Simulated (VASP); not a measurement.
The system is Al.

```
Al
1.0
     4.43779    2.56216    1.54499
    -4.43779    2.56216    1.54499
     0.00000   -5.12431    1.54499
Al
6
Direct
  0.43419 0.25000 0.06581
  0.06581 0.43419 0.25000
  0.25000 0.06581 0.43419
  0.56581 0.75000 0.93419
  0.93419 0.56581 0.75000
  0.75000 0.93419 0.56581
```

- Program: VASP 6.6.1
- Task: relaxation of cell and atoms
- Functional: PBE
- Potentials or basis: VASP PAW PBE potentials, release 64 (Al)
- Cutoff: 600 eV
- k mesh: 9 × 9 × 9
- Occupations: gaussian, width 0.1 eV
- Spin: no spin polarisation

At the start: pressure 0.0 GPa; volume 17.57 Å³/atom.

Question: How do energy, volume and symmetry change on relaxing?

Answer: Over 7 steps the energy falls by 2.7 meV/atom; space group R-3c (No. 167, to 0.1 Å) before and after.

The path:
| step | energy change (eV) | largest force (eV/Å) | pressure (GPa) | volume (Å³) |
| --- | --- | --- | --- | --- |
| 1 | 0.0000 | 0.0123 | 0.04 | 105.40 |
| 2 | -0.0060 | 0.0003 | -0.04 | 105.46 |
| 3 | -0.0154 | 0.0487 | -0.17 | 105.59 |
| 4 | -0.0154 | 0.0457 | -0.17 | 105.59 |
| 5 | -0.0161 | 0.0134 | 0.11 | 105.17 |
| 6 | -0.0161 | 0.0148 | 0.10 | 105.18 |
| 7 | -0.0162 | 0.0047 | -0.04 | 105.37 |

Final structure:
```yaml
crystal:
  lattice:
    - [4.38404, 2.53113, 1.58267]
    - [-4.38404, 2.53113, 1.58267]
    - [0.00000, -5.06226, 1.58267]
  atoms:
    - { symbol: Al, position: [0.43450, 0.25000, 0.06550] }
    - { symbol: Al, position: [0.06550, 0.43450, 0.25000] }
    - { symbol: Al, position: [0.25000, 0.06550, 0.43450] }
    - { symbol: Al, position: [0.56550, 0.75000, 0.93450] }
    - { symbol: Al, position: [0.93450, 0.56550, 0.75000] }
    - { symbol: Al, position: [0.75000, 0.93450, 0.56550] }
```

Caveat: the highest band is partly filled, so the run has too few bands.

Cost: the PBE cell relaxation behind this (6 atoms in its input) took 17 min on one MPI rank of Intel Xeon 8259CL. The command was `mpirun -np 1 vasp_std > vasp.out`. The host was shared with other jobs.
